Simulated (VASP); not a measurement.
TiH6: single point with PBE

Crystal: TiH6.

```
Ti H
1.0
     3.26492    0.00000    0.00000
     0.00000    3.26492    0.00000
     0.00000    0.00000    3.26492
Ti H
1 6
Direct
  0.00000 0.00000 0.00000
  0.14489 0.50000 0.50000
  0.50000 0.14489 0.50000
  0.85511 0.50000 0.50000
  0.50000 0.85511 0.50000
  0.50000 0.50000 0.14489
  0.50000 0.50000 0.85511
```

The cell was generated, and may not be a known phase.

```
Program                : VASP 6.6.1
Task                   : single point
Functional             : PBE
Potentials or basis    : VASP PAW PBE potentials, release 64 (Ti_sv, H)
Cutoff                 : 500 eV
k mesh                 : 6 × 6 × 6
Occupations            : gaussian, width 0.1 eV
Spin                   : no spin polarisation
Dipole correction      : no
Further INCAR settings : ALGO = Normal; EDIFF = 1e-06; NBANDS = 18
```

* Pressure: -0.4 GPa
* Largest force: 0.006 eV/Å
* Band gap on the k mesh: zero (bands 9 and 10 overlap by 2.74 eV)

Forces in eV/Å, atoms in the order of the input:
```
Ti   0.000  0.000  0.000
H   -0.006  0.000  0.000
H    0.000 -0.006  0.000
H    0.006  0.000  0.000
H    0.000  0.006  0.000
H    0.000  0.000 -0.006
H    0.000  0.000  0.006
```

Levels at points of the mesh, in eV from the Fermi level:
```tsv
k point	band 6	band 7	band 8	band 9	band 10	band 11	band 12	band 13
(0.00, 0.00, 0.00)	-6.10	-6.10	1.16	1.16	1.16	1.26	1.26	1.38
(0.50, 0.00, 0.00)	-10.21	-4.79	-1.31	-0.95	-0.95	1.29	1.77	4.80
(0.50, 0.50, 0.00)	-8.97	-8.97	-2.25	0.11	0.11	1.36	1.86	2.68
(0.50, 0.50, 0.50)	-9.10	-9.10	-5.80	1.79	1.79	1.79	1.93	1.93
```

Run time: 8.2 s on 1 thread of Intel(R) Xeon(R) Processor (Emerald Rapids) (shared host), peak memory 0.14 GiB.
